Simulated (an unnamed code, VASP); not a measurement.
# Two plane-wave programs on GeSbTe3

```
Ge Sb Te
1.0
     2.10348    1.21444    9.87146
    -2.10348    1.21444    9.87146
     0.00000   -2.42889    9.87146
Ge Sb Te
1 1 3
Cartesian
  0.0000 0.0000 17.7042
  0.0000 0.0000 11.7776
  0.0000 0.0000 29.5658
  0.0000 0.0000 23.4716
  0.0000 0.0000 6.3239
```

Alike in both runs: task single point; functional PBE; k mesh 12 × 12 × 12; occupations gaussian, width 0.1 eV; no spin polarisation.

|  | VASP | unnamed code |
| --- | --- | --- |
| version | VASP 6.6.1 | unnamed code |
| potentials or method | VASP PAW PBE potentials, release 64 (Ge_d, Sb, Te) | scalar-relativistic, plane waves, PAW |
| plane-wave cutoff (eV) | 520 | 420 |
| valence electrons in the cell | 37 | 77 |

|  | VASP | unnamed code | unnamed code less VASP |
| --- | --- | --- | --- |
| gap on the k mesh at the Fermi level (eV) | none | none | - |
| pressure (GPa) | 0.2 | 0.2 | +0.01 |
| traceless stress, the component that is largest in VASP (GPa) | 0.52 | 0.51 | -0.006 |
| rms of the force components (eV/Å) | 0.049 | 0.054 | +0.0049 |

Atom by atom the forces differ by 0.006 eV/Å (rms over components). A gap of «none» marks a metal or a gap that the smearing closes. The functional is the same, so the differences come from potentials, cutoffs and numerics. VASP's potentials hold 37 valence electrons a cell and the unnamed code's 77, so a difference there can come from the potentials and not from the codes.

Neither program's run includes spin-orbit coupling.

Run times:

|  | VASP | unnamed code |
| --- | --- | --- |
| wall time | not given | 103 s |
| run on | 1 core | 1 thread |
| processor | Intel Xeon Platinum 8559C (Emerald Rapids) | virtual AMD Turin (Zen 5) |
| launch command | `mpirun -np 1 vasp_std > vasp.out` | `dft run input.yaml --threads 1 --pin off --max-ram 2560MiB --backend cpu --events-out ev --progress --plain --runs-dir out` |

Each time is that of a single run on a host shared with other jobs, which can slow it. A run may also have computed things that aren't shown. The unnamed code was a development build.
